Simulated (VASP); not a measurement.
CdTe: single point with PBE+D3(BJ)

System: CdTe, a slab with vacuum.

```xyz
2
Lattice="4.6795 0.0000 0.0000 -2.3398 4.0526 0.0000 0.0000 0.0000 18.5599" Properties=species:S:1:pos:R:3 pbc="T T T"
Cd    0.0000    2.7017    5.0300
Te    2.3398    1.3509    4.5000
```

```
Program             : VASP 6.6.1
Task                : single point
Functional          : PBE
Dispersion          : D3(BJ)
Potentials or basis : VASP PAW PBE potentials, release 64 (Cd, Te)
Cutoff              : 400 eV
k mesh              : 6 × 6 × 1
Occupations         : gaussian, width 0.05 eV
Spin                : no spin polarisation
```

```yaml
Largest_force: 0.014 eV/Å
Band_gap_on_the_k_mesh: 1.28 eV
Dispersion_energy_per_atom: -0.151 eV
```

Forces on the atoms (eV/Å):
```
Cd   0.000  0.000  0.014
Te   0.000  0.000 -0.014
```

Levels at points of the mesh, in eV from the valence-band top:
```csv
k point,band 7,band 8,band 9,band 10,band 11,band 12
"(0.00, 0.00, 0.00)",-1.35,0.00,0.00,1.28,4.09,5.33
"(0.50, 0.00, 0.00)",-3.69,-1.08,-0.34,2.55,3.59,6.22
```

Wall time 35 s on 1 thread of Intel Xeon 8481C (shared host), peak memory 0.35 GiB.

Caveat: spin-orbit coupling is left out, which moves the levels of the heavy elements.
